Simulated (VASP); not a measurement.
Wanted: the native input for a VASP 6.6.1 run.

```yaml
Task: single point
Functional: PBE
Potentials_or_basis: VASP PAW PBE potentials, release 64 (Sn_d, Ge_d, O)
Cutoff: 600 eV
k_mesh: 3 × 3 × 3
Occupations: gaussian, width 0.15 eV
Spin: no spin polarisation
Dipole_correction: no
Further_INCAR_settings: ALGO = Normal; EDIFF = 1e-06; NBANDS = 35
```

The structure of Sn2GeO2 lies in POSCAR:

```
Sn2GeO2
1.0
    5.2343404750      0.0000000000      0.0000000000
    0.0000000000      5.2343404750      0.0000000000
    0.0000000000      0.0000000000      3.6210157068
Sn Ge O
2 1 2
Direct
    0.0000000000      0.5000000000      0.0000000000
    0.5000000000      0.0000000000      0.0000000000
    0.0000000000      0.0000000000      0.0000000000
    0.5000000000      0.5000000000      0.6948858076
    0.5000000000      0.5000000000      0.3051141924
```

The cell was generated, and may not be a known phase.

The input as run:

INCAR

```
  PREC = Accurate
  ENCUT = 600
  EDIFF = 1E-6
  ISMEAR = 0
  SIGMA = 0.15
  LREAL = False
  LASPH = True
  NELM = 120
  ALGO = Normal
  ISIF = 2
  LWAVE = False
  LCHARG = True
  GGA = PE
  LELF = True
  LVHAR = True
  NBANDS = 35
  GGA_COMPAT = False
```

KPOINTS

```
regular mesh
0
Gamma
  3 3 3
```

Potentials or basis: VASP PAW PBE potentials, release 64 (Sn_d, Ge_d, O).

Command:

```bash
$ cat potpaw_PBE.64/Sn_d/POTCAR potpaw_PBE.64/Ge_d/POTCAR potpaw_PBE.64/O/POTCAR > POTCAR
$ mpirun -np 1 vasp_std > vasp.out
```

Results of the run:

- Pressure: 0.3 GPa
- Largest force: 0.311 eV/Å
- Band gap on the k mesh: zero (bands 27 and 28 overlap by 1.78 eV)

Caveat: the k points lie up to 0.58 Å⁻¹ apart, too coarse for converged energies and pressures of a metal; spin-orbit coupling is left out, which moves the levels of the heavy elements.

Wall time 49 s on 1 thread of Intel(R) Xeon(R) Processor (Emerald Rapids), on a shared host, peak memory 0.23 GiB.
